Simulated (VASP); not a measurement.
# Ni (Pm-3m) in VASP: notebook, part 2 of 2

VASP 6.6.1. Earlier steps stand in the parts before.

## 4. Single point, PBEsol

This run uses another cell than the first one, of 11.96 Å³/atom, 1.136 times its volume.

The input, INCAR:

```
ALGO = Normal
EDIFF = 1E-6
ENCUT = 520
GGA = PS
ISIF = 2
ISMEAR = -1
LASPH = True
LCHARG = False
LREAL = False
LWAVE = False
NBANDS = 11
NELM = 80
PREC = Accurate
SIGMA = 0.1
```

The input, KPOINTS:

```
k-points
0
Gamma
  15 15 15
```

The input, POSCAR:

```
Ni
1.0
    2.2868679032      0.0000000000      0.0000000000
    0.0000000000      2.2868679032      0.0000000000
    0.0000000000      0.0000000000      2.2868679032
Ni
1
Direct
    0.0000000000      0.0000000000      0.0000000000
```

The run is started by

```console
$ cat potpaw_PBE.64/Ni/POTCAR > POTCAR
$ mpirun -np 1 vasp_std > vasp.out
```

Run time: 7.7 s. Hardware: 1 thread of Intel Xeon 6975P-C, shared host; peak memory 0.13 GiB.

Results (log left out):

```
Free energy            : -5.4012 eV
Pressure               : -0.1 GPa
Band gap on the k mesh : zero (band 5 reaches 8.67 eV, above the bottom of band 6 at 7.43 eV)
```

Levels at points of the mesh, in eV from the Fermi level:
```tsv
k point	band 3	band 4	band 5	band 6	band 7	band 8
(0.00, 0.00, 0.00)	-3.55	0.07	0.07	0.07	20.11	20.11
```

Caveat: the PAW data sets were made with another functional, which shifts forces and pressure a little; the run has no spin polarisation. Spin polarisation is off, so any magnetic state and its effect on volume and gap are missing.

## 5. Relaxation of cell and atoms, PBEsol

This run uses another cell than the first one, of 11.81 Å³/atom, 1.123 times its volume.

The input, INCAR:

```
PREC     = Accurate       # precision mode
ENCUT    = 600            # plane-wave cutoff, eV
EDIFF    = 1E-7           # SCF threshold, eV
ISMEAR   = -1             # smearing method
SIGMA    = 0.1            # smearing width, eV
LREAL    = False          # projectors in reciprocal space
LASPH    = True           # aspherical terms in the spheres
NELM     = 80             # most SCF steps
ALGO     = Normal         # electronic algorithm
ISIF     = 3              # what is computed and relaxed
LWAVE    = False          # write WAVECAR
LCHARG   = False          # write CHGCAR
GGA      = PS             # functional
IBRION   = 2              # ionic algorithm
NSW      = 80             # ionic steps
EDIFFG   = -0.01          # ionic threshold
```

The input, KPOINTS:

```
regular mesh
0
Gamma
  14 14 14
```

The input, POSCAR:

```
Ni
1.0
    2.2775907947      0.0000000000      0.0000000000
    0.0000000000      2.2775907947      0.0000000000
    0.0000000000      0.0000000000      2.2775907947
Ni
1
Direct
    0.0000000000      0.0000000000      0.0000000000
```

Potentials or basis: VASP PAW PBE potentials, release 64 (Ni).

The run is started by

```console
$ cat potpaw_PBE.64/Ni/POTCAR > POTCAR
$ mpirun -np 1 vasp_std > vasp.out
```

OUTCAR:

```text
PREC = Accurate
   ENCUT = 600
   EDIFF = 1E-7
   ISMEAR = -1
   LREAL = False
   LASPH = True
   NELM = 80
   ISIF = 3
   GGA = PS
   IBRION = 2
   NSW = 80
   EDIFFG = -0.01

 ion  position               nearest neighbor table
   1  0.000  0.000  0.000-

  LATTYP: Found a simple cubic cell.
 ALAT       =     2.2775907947

  Lattice vectors:

 A1 = (   2.2775907947,   0.0000000000,   0.0000000000)
 A2 = (   0.0000000000,   2.2775907947,   0.0000000000)
 A3 = (   0.0000000000,   0.0000000000,   2.2775907947)

Analysis of symmetry for initial positions (statically):
=====================================================================
 Subroutine PRICEL returns:
 Original cell was already a primitive cell.

 Routine SETGRP: Setting up the symmetry group for a
 simple cubic supercell.

 Subroutine GETGRP returns: Found 48 space group operations
 (whereof 48 operations were pure point group operations)
 out of a pool of 48 trial point group operations.

The static configuration has the point symmetry O_h .

Analysis of symmetry for dynamics (positions and initial velocities):
=====================================================================
 Subroutine PRICEL returns:
 Original cell was already a primitive cell.

 Routine SETGRP: Setting up the symmetry group for a
[... 164 lines left out ...]
  external PRESSURE =      19.5305642 kB  Pullay stress =       0.0000000 kB
[... 57 lines left out ...]
--------------------------------------- Ionic step        3  -------------------------------------------

 number of electron      10.0000000 magnetization

 Free energy of the ion-electron system (eV)
  ---------------------------------------------------
  ext. energy  EPLUGINS =         0.00000000
  ---------------------------------------------------
  free energy    TOTEN  =        -5.39863451 eV

  energy without entropy =       -5.32284203  energy(sigma->0) =       -5.36073827

 E-fermi :   7.8893     XC(G=0): -12.7933

 val. band max:        7.8864170025   @ k =   0.5000   0.3571   0.1429
 cond. band min:       7.8898968507   @ k =   0.0714   0.0714   0.0000
 fundamental gap:      0.0034798482
 Fermi energy:         7.8893102471

 k-point     1 :       0.0000    0.0000    0.0000
  band No.  band energies     occupation
      1      -0.4047      2.00000
      2       4.3337      2.00000
      3       4.3338      2.00000
      4       7.9572      0.67319
      5       7.9572      0.67318
      6       7.9572      0.67318
      7      27.9996      0.00000
      8      27.9996      0.00000
      9      27.9996      0.00000
[... 265 lines left out ...]
 k-point    24 :       0.3571    0.2143    0.0000
  band No.  band energies     occupation
      1       3.7108      2.00000
      2       4.9978      2.00000
      3       5.8733      2.00000
      4       7.0936      1.99930
      5       7.6205      1.87269
      6       7.6620      1.81321
      7      15.5557      0.00000
      8      23.8551      0.00000
      9      31.4615      0.00000

 [... further k-points ...]

------------------------ aborting loop because EDIFF is reached ----------------------------------------

  FORCE on cell =-STRESS in cart. coord.  units (eV):
  Direction    XX          YY          ZZ          XY          YZ          ZX
  --------------------------------------------------------------------------------------
  -------------------------------------------------------------------------------------
  Total       -0.0001012     -0.0001012     -0.0001012     -0.0000000     -0.0000000      0.0000000
  in kB       -0.0135659     -0.0135659     -0.0135659     -0.0000000     -0.0000000      0.0000000
  external PRESSURE =      -0.0135659 kB  Pullay stress =       0.0000000 kB
[... 16 lines left out ...]
  FREE ENERGIE OF THE ION-ELECTRON SYSTEM (eV)
  ---------------------------------------------------
  free  energy   TOTEN  =        -5.3986345143 eV

  energy  without entropy=       -5.3228420283  energy(sigma->0) =       -5.36073827

 reached required accuracy - stopping structural energy minimisation
```

Run time: 18 s. Hardware: 1 thread of Intel Xeon 6975P-C, shared host; peak memory 0.13 GiB.

What came out:

| Item | Value |
| --- | --- |
| Free energy | -5.3986 eV |
| Relaxed volume | 11.95 Å³/atom |
| Relaxed cell | a = 2.286 Å, b = 2.286 Å, c = 2.286 Å, α = 90.00°, β = 90.00°, γ = 90.00° |
| Space group after relaxing (to 0.05 Å) | Pm-3m (No. 221) |
| Energy gained by relaxing | 0.8 meV/atom |
| Ionic steps | 3 |
| Pressure after relaxing | 0.0 GPa |
| Band gap on the k mesh | zero (band 5 reaches 8.76 eV, above the bottom of band 6 at 7.40 eV) |

The path:
| step | energy change (eV) | largest force (eV/Å) | pressure (GPa) | volume (Å³) |
| --- | --- | --- | --- | --- |
| 1 | 0.0000 | 0.0000 | 1.95 | 11.81 |
| 2 | -0.0003 | 0.0000 | -1.55 | 12.06 |
| 3 | -0.0008 | 0.0000 | 0.00 | 11.95 |

Final structure:
```cif
data_structure
_symmetry_space_group_name_H-M 'P 1'
_symmetry_Int_Tables_number 1
_cell_length_a 2.2862
_cell_length_b 2.2862
_cell_length_c 2.2862
_cell_angle_alpha 90.000
_cell_angle_beta 90.000
_cell_angle_gamma 90.000
_cell_volume 11.95
loop_
_atom_site_label
_atom_site_type_symbol
_atom_site_fract_x
_atom_site_fract_y
_atom_site_fract_z
_atom_site_occupancy
Ni1 Ni 0.00000 0.00000 0.00000 1
```

Caveat: the PAW data sets were made with another functional, which shifts forces and pressure a little; the run has no spin polarisation. Spin polarisation is off, so any magnetic state and its effect on volume and gap are missing.

## 6. Single point, PBEsol, collinear spin, ferromagnetic start (volume scaled by 0.92)

The input, INCAR:

```
SYSTEM = Ni
  ALGO = Normal
  EDIFF = 1E-7
  ENCUT = 520
  GGA = PS
  ISIF = 2
  ISMEAR = -1
  ISPIN = 2
  LASPH = .TRUE.
  LCHARG = .FALSE.
  LMAXMIX = 4
  LORBIT = 11
  LREAL = .FALSE.
  LWAVE = .FALSE.
  MAGMOM = 0.529
  NBANDS = 15
  NELM = 150
  PREC = Accurate
  SIGMA = 0.05
```

The input, KPOINTS:

```
k-points
0
G
  15 15 15
  0 0 0
```

The input, POSCAR:

```
Ni
1.0
    2.2256174473      0.0000000000      0.0000000000
    0.0000000000      2.2256174473      0.0000000000
    0.0000000000      0.0000000000      2.2256174473
Ni
1
Direct
    0.0000000000      0.0000000000      0.0000000000
```

Potentials or basis: VASP PAW PBE potentials, release 64 (Ni).

The run is started by

```console
$ cat potpaw_PBE.64/Ni/POTCAR > POTCAR
$ mpirun -np 1 vasp_std > vasp.out
```

It took 16 s on 1 thread of AMD EPYC 9R45 (Zen 5), shared host; peak memory 0.11 GiB.

The run converged. Its results:

```yaml
Free_energy: -5.3383 eV
Pressure: 16.7 GPa
Net_moment: 0.39 μB per cell
Site_moments: Ni +0.39 μB
Valence_electrons_inside_the_program's_atomic_spheres: Ni 9.48
```

Levels at points of the mesh, in eV from the Fermi level:
Spin up:
```tsv
k point	band 1	band 2	band 3	band 4	band 5	band 6	band 7	band 8	band 9	band 10
(0.00, 0.00, 0.00)	-8.90	-4.15	-4.15	-0.21	-0.21	-0.21	21.04	21.04	21.04	25.20
```
Spin down:
```tsv
k point	band 2	band 3	band 4	band 5	band 6	band 7	band 8	band 9
(0.00, 0.00, 0.00)	-3.88	-3.88	0.30	0.30	0.30	21.11	21.11	21.11
```

Caveat: the cell differs from its parent crystal (volume scaled by 0.92); the PAW data sets were made with another functional, which shifts forces and pressure a little.

## 7. Summary

```tsv
task	spin	cell	k mesh	cutoff (eV)	smearing	gap on the mesh (eV)	pressure (GPa)
single point	off	a = 2.191 Å, 1 atom	15 × 15 × 15	520	fermi-dirac 0.1 eV	none	28.9
single point	off	a = 2.287 Å, 1 atom	14 × 14 × 14	520	fermi-dirac 0.1 eV	none	0.0
single point	off	a = 2.287 Å, 1 atom	15 × 15 × 15	520	fermi-dirac 0.1 eV	none	-0.1
relaxation of cell and atoms	off	relaxed from a = 2.278 Å, 1 atom	14 × 14 × 14	600	fermi-dirac 0.1 eV	none	0.0
single point	collinear, ferromagnetic start	a = 2.226 Å, 1 atom	15 × 15 × 15	520	fermi-dirac 0.05 eV	none	16.7
```

Alike in all rows: level PBEsol; potentials or basis VASP PAW PBE potentials, release 64 (Ni).

Caveats: the PAW data sets were made with another functional, which shifts forces and pressure a little.

Total energies depend on the potentials used, so only differences within one code and one set of settings carry meaning.
